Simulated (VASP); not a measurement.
# Lu (Fm-3m) in VASP: a series of runs

Lu is run at these levels: LDA; tasks: single point.

All numbers are computed with VASP 6.6.1; they aren't measurements. Logs are shortened: lines on timing, memory, paths and dates and some standing lists are left out, and cuts for length are marked.

## (1) The cell of the first run

The structure is cubic, space group Fm-3m (No. 225). The conventional cell has a = 4.668 Å, b = 4.668 Å, c = 4.668 Å, α = 90.00°, β = 90.00°, γ = 90.00°. Lu (site symmetry m-3m) has 12 Lu at 3.30 Å within 4.3 Å.

This isn't the form of Lu at room conditions, which is hcp.

## (2) Single point, LDA

INCAR

```
ALGO = Normal ; EDIFF = 1E-7
ENCUT = 520 ; GGA = CA
ISIF = 2 ; ISMEAR = -1
LASPH = T ; LCHARG = T
LELF = T ; LREAL = F
LVHAR = T ; LWAVE = F
NBANDS = 58 ; NELM = 100
PREC = Accurate ; SIGMA = 0.05
```

KPOINTS

```
k-points
0
Gamma
  5 5 5
```

POSCAR

```
Lu
1.0
    4.6682757507      0.0000000000      0.0000000000
    0.0000000000      4.6682757507      0.0000000000
    0.0000000000      0.0000000000      4.6682757507
Lu
4
Direct
    0.0000000000      0.0000000000      0.0000000000
    0.0000000000      0.5000000000      0.5000000000
    0.5000000000      0.0000000000      0.5000000000
    0.5000000000      0.5000000000      0.0000000000
```

Potentials or basis: VASP PAW PBE potentials, release 64 (Lu).

Command:

```bash
cat potpaw_PBE.64/Lu/POTCAR > POTCAR
mpirun -np 1 vasp_std > vasp.out
```

OUTCAR:

```text
EDIFF = 1E-7
   ENCUT = 520
   GGA = CA
   ISIF = 2
   ISMEAR = -1
   LASPH = T
   LREAL = F
   NELM = 100
   PREC = Accurate

 ion  position               nearest neighbor table
   1  0.000  0.000  0.000-   2 3.30   3 3.30   4 3.30   2 3.30   3 3.30   2 3.30   4 3.30   2 3.30
                             3 3.30   4 3.30   3 3.30   4 3.30
   2  0.000  0.500  0.500-   1 3.30   3 3.30   4 3.30   1 3.30   4 3.30   1 3.30   3 3.30   1 3.30
                             3 3.30   4 3.30   4 3.30   3 3.30
   3  0.500  0.000  0.500-   1 3.30   2 3.30   4 3.30   1 3.30   4 3.30   2 3.30   4 3.30   4 3.30
                             1 3.30   2 3.30   1 3.30   2 3.30
   4  0.500  0.500  0.000-   1 3.30   2 3.30   3 3.30   2 3.30   3 3.30   1 3.30   3 3.30   3 3.30
                             1 3.30   2 3.30   2 3.30   1 3.30

  LATTYP: Found a simple cubic cell.
 ALAT       =     4.6682757507

  Lattice vectors:

 A1 = (   4.6682757507,   0.0000000000,   0.0000000000)
 A2 = (   0.0000000000,   4.6682757507,   0.0000000000)
 A3 = (   0.0000000000,   0.0000000000,   4.6682757507)

Analysis of symmetry for initial positions (statically):
=====================================================================
 Subroutine PRICEL returns following result:

  LATTYP: Found a face centered cubic cell.
 ALAT       =     4.6682757507

  Lattice vectors:

 A1 = (   2.3341378753,  -2.3341378753,   0.0000000000)
 A2 = (   2.3341378753,   0.0000000000,   2.3341378753)
 A3 = (   0.0000000000,  -2.3341378753,   2.3341378753)

   4 primitive cells build up your supercell.

 Routine SETGRP: Setting up the symmetry group for a
 simple cubic supercell.

 Subroutine GETGRP returns: Found 48 space group operations
 (whereof 48 operations were pure point group operations)
 out of a pool of 48 trial point group operations.

The static configuration has the point symmetry O_h .

Analysis of symmetry for dynamics (positions and initial velocities):
=====================================================================
 Subroutine PRICEL returns following result:

  LATTYP: Found a face centered cubic cell.
 ALAT       =     4.6682757507

  Lattice vectors:

 A1 = (   2.3341378753,  -2.3341378753,   0.0000000000)
 A2 = (   2.3341378753,   0.0000000000,   2.3341378753)
 A3 = (   0.0000000000,  -2.3341378753,   2.3341378753)

   4 primitive cells build up your supercell.

 Routine SETGRP: Setting up the symmetry group for a
 simple cubic supercell.

 Subroutine GETGRP returns: Found 48 space group operations
 (whereof 48 operations were pure point group operations)
 out of a pool of 48 trial point group operations.

The dynamic configuration has the point symmetry O_h .

 Subroutine INISYM returns: Found 48 space group operations
 (whereof 48 operations are pure point group operations),
 and found     4 'primitive' translations

----------------------------------------------------------------------------------------

                                     Primitive cell

  volume of cell :      25.4337

  direct lattice vectors                    reciprocal lattice vectors
     2.334137875 -2.334137875  0.000000000     0.214211853 -0.214211853 -0.214211853
     2.334137875  0.000000000  2.334137875     0.214211853  0.214211853  0.214211853
     0.000000000 -2.334137875  2.334137875    -0.214211853 -0.214211853  0.214211853

  length of vectors
     3.300969440  3.300969440  3.300969440     0.371025813  0.371025813  0.371025813

  position of ions in fractional coordinates (direct lattice)
     0.000000000  0.000000000  0.000000000

  ion indices of the primitive-cell ions
   primitive index   ion index
                 1           1

----------------------------------------------------------------------------------------

 KPOINTS: k-points

Automatic generation of k-mesh.
 Grid dimensions read from file:
 generate k-points for:    5    5    5

 Generating k-lattice:

  Cartesian coordinates                     Fractional coordinates (reciprocal lattice)
     0.042842371  0.000000000  0.000000000     0.200000000  0.000000000  0.000000000
     0.000000000  0.042842371  0.000000000     0.000000000  0.200000000  0.000000000
     0.000000000  0.000000000  0.042842371     0.000000000  0.000000000  0.200000000

  Length of vectors
     0.042842371  0.042842371  0.042842371

  Shift w.r.t. Gamma in fractional coordinates (k-lattice)
     0.000000000  0.000000000  0.000000000

 Subroutine IBZKPT returns following result:
 ===========================================

 Found     10 irreducible k-points:

 Following reciprocal coordinates:
            Coordinates               Weight
  0.000000  0.000000  0.000000      1.000000
  0.200000  0.000000  0.000000      6.000000
  0.400000  0.000000  0.000000      6.000000
  0.200000  0.200000  0.000000     12.000000
  0.400000  0.200000  0.000000     24.000000
  0.400000  0.400000  0.000000     12.000000
  0.200000  0.200000  0.200000      8.000000
  0.400000  0.200000  0.200000     24.000000
  0.400000  0.400000  0.200000     24.000000
  0.400000  0.400000  0.400000      8.000000
   k-points           NKPTS =     10   k-points in BZ     NKDIM =     10   number of bands    NBANDS=     58
   number of dos      NEDOS =    301   number of ions     NIONS =      4
   total plane-waves  NPLWV =  46656
   dimension x,y,z NGX =    36 NGY =   36 NGZ =   36
   dimension x,y,z NGXF=    72 NGYF=   72 NGZF=   72
   ions per type =               4
   NGX,Y,Z   is equivalent  to a cutoff of  12.82, 12.82, 12.82 a.u.
   NGXF,Y,Z  is equivalent  to a cutoff of  25.64, 25.64, 25.64 a.u.
 SYSTEM =  unknown system
   PREC   = accura    normal or accurate (medium, high low for compatibility)
   ISTART =      0    job   : 0-new  1-cont  2-samecut
   ICHARG =      2    charge: 1-file 2-atom 10-const
   ISPIN  =      1    spin polarized calculation?
   LNONCOLLINEAR =      F non collinear calculations
   LSORBIT =      F    spin-orbit coupling
   LASPH  =      T    aspherical Exc in radial PAW
   ENCUT  =  520.0 eV  38.22 Ry    6.18 a.u.   8.68  8.68  8.68*2*pi/ulx,y,z
   NELM   =    100;   NELMIN=  2; NELMDL= -5     # of ELM steps
   EDIFF  = 0.1E-06   stopping-criterion for ELM
   LREAL  =      F    real-space projection
   EDIFFG = 0.1E-05   stopping-criterion for IOM
   NSW    =      0    number of steps for IOM
   IBRION =     -1    ionic relax: 0-MD 1-quasi-New 2-CG
   NFREE  =      0    steps in history (QN), initial steepest desc. (CG)
   ISIF   =      2    stress and relaxation
   ISYM   =      2    0-nonsym 1-usesym 2-fastsym
   POTIM  = 0.5000    time-step for ionic-motion
   TEBEG  =    0.0;   TEEND  =   0.0 temperature during run
   PSTRESS=    0.0 pullay stress
   NELECT =     100.0000    total number of electrons
   NUPDOWN=      -1.0000    fix difference up-down
   EMIN   =  10.00;   EMAX   =-10.00  energy-range for DOS
   EFERMI =   0.00;   METHOD = LEGACY
   ISMEAR =    -1;   SIGMA  =   0.05  broadening in eV -4-tet -1-fermi 0-gaus
   EFERMI_NEDOS =   21; number of points for ismear=-14 and -15
   IALGO  =     38    algorithm
   IMIX   =      4    mixing-type and parameters
     AMIX     =   0.40;   BMIX     =  1.00
     AMIX_MAG =   1.60;   BMIX_MAG =  1.00
  volume/ion in A,a.u.               =      25.43       171.64
  Fermi-wavevector in a.u.,A,eV,Ry     =   1.627740  3.075982 36.049140  2.649537
  Thomas-Fermi vector in A             =   2.720485
   LORBIT       =      0    0 simple, 1 ext, 2 COOP (PROOUT), +10 PAW based schemes
   GGA     = CA    functional components
   LHFCALC =     F    Hartree Fock is set to
   AEXX    =    0.0000 exact exchange contribution
   IVDW    =     0    specifies the selected vdW correction
   LEPSILON=     F    determine dielectric tensor
   LRPA    =     F    only Hartree local field effects (RPA)
 non-spin polarized calculation
  energy-cutoff  :      520.00
  volume of cell :      101.73
 maximum number of plane-waves:      2777
 NGX is ok and might be reduce to    36

 number of electron     100.0000000 magnetization

 number of electron      99.9999994 magnetization

 Free energy of the ion-electron system (eV)
  ---------------------------------------------------
  ext. energy  EPLUGINS =         0.00000000
  ---------------------------------------------------
  free energy    TOTEN  =       -20.67621745 eV

  energy without entropy =      -20.62405180  energy(sigma->0) =      -20.65013462

 E-fermi :   2.5156     XC(G=0): -11.6629

 val. band max:        2.5098266612   @ k =   0.4000   0.4000   0.2000
 cond. band min:       2.7052934102   @ k =   0.4000   0.4000   0.2000
 fundamental gap:      0.1954667490
 Fermi energy:         2.5155803821

 k-point     1 :       0.0000    0.0000    0.0000
  band No.  band energies     occupation
      1     -53.1387      2.00000
      2     -53.0623      2.00000
      3     -53.0623      2.00000
      4     -53.0623      2.00000
      5     -24.3833      2.00000
      6     -24.3833      2.00000
[... 50 lines left out ...]
     57       5.2232      0.00000
     58       7.5367      0.00000

 k-point     2 :       0.2000    0.0000    0.0000
  band No.  band energies     occupation
      1     -53.1314      2.00000
      2     -53.0696      2.00000
      3     -53.0623      2.00000
      4     -53.0623      2.00000
      5     -24.3410      2.00000
      6     -24.3410      2.00000
[... 50 lines left out ...]
     57       5.0503      0.00000
     58       6.8608      0.00000

 k-point     3 :       0.4000    0.0000    0.0000
  band No.  band energies     occupation
      1     -53.1123      2.00000
      2     -53.0887      2.00000
      3     -53.0622      2.00000
      4     -53.0622      2.00000
      5     -24.2288      2.00000
      6     -24.2288      2.00000
[... 50 lines left out ...]
     57       5.8199      0.00000
     58       5.8840      0.00000

 k-point     4 :       0.2000    0.2000    0.0000
  band No.  band energies     occupation
      1     -53.1248      2.00000
      2     -53.0689      2.00000
      3     -53.0689      2.00000
      4     -53.0629      2.00000
      5     -24.3001      2.00000
      6     -24.2990      2.00000
[... 50 lines left out ...]
     57       5.2130      0.00000
     58       6.7687      0.00000

 k-point     5 :       0.4000    0.2000    0.0000
  band No.  band energies     occupation
      1     -53.1075      2.00000
      2     -53.0862      2.00000
      3     -53.0670      2.00000
      4     -53.0647      2.00000
      5     -24.2401      2.00000
      6     -24.1916      2.00000
[... 50 lines left out ...]
     57       5.9182      0.00000
     58       6.2859      0.00000

 k-point     6 :       0.4000    0.4000    0.0000
  band No.  band energies     occupation
      1     -53.0950      2.00000
      2     -53.0795      2.00000
      3     -53.0795      2.00000
      4     -53.0713      2.00000
      5     -24.2208      2.00000
      6     -24.2208      2.00000
[... 50 lines left out ...]
     57       5.8980      0.00000
     58       6.1205      0.00000

 k-point     7 :       0.2000    0.2000    0.2000
  band No.  band energies     occupation
      1     -53.1189      2.00000
      2     -53.0688      2.00000
      3     -53.0688      2.00000
      4     -53.0688      2.00000
      5     -24.2938      2.00000
      6     -24.2938      2.00000
[... 50 lines left out ...]
     57       5.1632      0.00000
     58       6.9815      0.00000

 k-point     8 :       0.4000    0.2000    0.2000
  band No.  band energies     occupation
      1     -53.1034      2.00000
      2     -53.0843      2.00000
      3     -53.0688      2.00000
      4     -53.0688      2.00000
      5     -24.2860      2.00000
      6     -24.2860      2.00000
[... 50 lines left out ...]
     57       5.3433      0.00000
     58       5.9906      0.00000

 k-point     9 :       0.4000    0.4000    0.2000
  band No.  band energies     occupation
      1     -53.0927      2.00000
      2     -53.0794      2.00000
      3     -53.0794      2.00000
      4     -53.0735      2.00000
      5     -24.3308      2.00000
      6     -24.3098      2.00000
[... 50 lines left out ...]
     57       5.1055      0.00000
     58       5.4453      0.00000

 k-point    10 :       0.4000    0.4000    0.4000
  band No.  band energies     occupation
      1     -53.0867      2.00000
      2     -53.0794      2.00000
      3     -53.0794      2.00000
      4     -53.0794      2.00000
      5     -24.4028      2.00000
      6     -24.4028      2.00000
[... 50 lines left out ...]
     57       4.6948      0.00000
     58       4.8284      0.00000

------------------------ aborting loop because EDIFF is reached ----------------------------------------

  FORCE on cell =-STRESS in cart. coord.  units (eV):
  Direction    XX          YY          ZZ          XY          YZ          ZX
  --------------------------------------------------------------------------------------
  -------------------------------------------------------------------------------------
  Total        0.1030723      0.1030723      0.1030723     -0.0000000      0.0000000     -0.0000000
  in kB        1.6232406      1.6232406      1.6232406     -0.0000000      0.0000000     -0.0000000
  external PRESSURE =       1.6232406 kB  Pullay stress =       0.0000000 kB

 VOLUME and BASIS-vectors are now :
 -----------------------------------------------------------------------------
  energy-cutoff  :      520.00
  volume of cell :      101.73
      direct lattice vectors                 reciprocal lattice vectors
     4.668275751  0.000000000  0.000000000     0.214211853  0.000000000  0.000000000
     0.000000000  4.668275751  0.000000000     0.000000000  0.214211853  0.000000000
     0.000000000  0.000000000  4.668275751     0.000000000  0.000000000  0.214211853

 POSITION                                       TOTAL-FORCE (eV/Angst)
 -----------------------------------------------------------------------------------
      0.00000      0.00000      0.00000         0.000000     -0.000000      0.000000
      0.00000      2.33414      2.33414         0.000000     -0.000000      0.000000
      2.33414      0.00000      2.33414        -0.000000     -0.000000     -0.000000
      2.33414      2.33414      0.00000        -0.000000      0.000000     -0.000000
 -----------------------------------------------------------------------------------
    total drift:                                0.000000      0.000000      0.000000

  FREE ENERGIE OF THE ION-ELECTRON SYSTEM (eV)
  ---------------------------------------------------
  free  energy   TOTEN  =       -20.6762174535 eV

  energy  without entropy=      -20.6240517954  energy(sigma->0) =      -20.65013462
```

It took 62 s on 1 thread of Intel Xeon 8481C, shared host; peak memory 0.19 GiB.

Results:

```
Free energy            : -20.6762 eV
Pressure               : 0.2 GPa
Band gap on the k mesh : zero (bands 50 and 51 overlap by 1.73 eV)
```

Levels at points of the mesh, in eV from the Fermi level:
| k point | band 48 | band 49 | band 50 | band 51 | band 52 | band 53 | band 54 | band 55 |
| --- | --- | --- | --- | --- | --- | --- | --- | --- |
| (0.00, 0.00, 0.00) | -2.41 | -1.17 | -1.17 | -1.17 | 2.28 | 2.28 | 2.28 | 2.71 |

Caveat: the PAW data sets were made with another functional, which shifts forces and pressure a little; spin-orbit coupling is left out, which moves the levels of the heavy elements.

## (3) Single point, LDA

INCAR

```
SYSTEM = Lu
  ALGO = Normal
  EDIFF = 1E-6
  ENCUT = 520
  GGA = CA
  ISIF = 2
  ISMEAR = -1
  LASPH = .TRUE.
  LCHARG = .FALSE.
  LREAL = .FALSE.
  LWAVE = .FALSE.
  NBANDS = 58
  NELM = 80
  PREC = Accurate
  SIGMA = 0.05
```

KPOINTS

```
k-points
0
G
  5 5 5
  0 0 0
```

POSCAR is that of step 2.

Potentials or basis: VASP PAW PBE potentials, release 64 (Lu).

Command:

```bash
cat potpaw_PBE.64/Lu/POTCAR > POTCAR
mpirun -np 1 vasp_std > vasp.out
```

It took 74 s on 1 thread of Intel Xeon (Emerald Rapids), shared host; peak memory 0.19 GiB.

The run converged. Its results:

```yaml
Free_energy: -20.6762 eV
Pressure: 0.2 GPa
Band_gap_on_the_k_mesh: zero (bands 50 and 51 overlap by 1.73 eV)
```

Levels at points of the mesh, in eV from the Fermi level:
| k point | band 47 | band 48 | band 49 | band 50 | band 51 | band 52 | band 53 | band 54 | band 55 | band 56 |
| --- | --- | --- | --- | --- | --- | --- | --- | --- | --- | --- |
| (0.00, 0.00, 0.00) | -2.41 | -2.41 | -1.17 | -1.17 | -1.17 | 2.28 | 2.28 | 2.28 | 2.71 | 2.71 |

Caveat: the PAW data sets were made with another functional, which shifts forces and pressure a little; spin-orbit coupling is left out, which moves the levels of the heavy elements.

The gap in the log of VASP goes by the Fermi energy; the results here count the filled bands.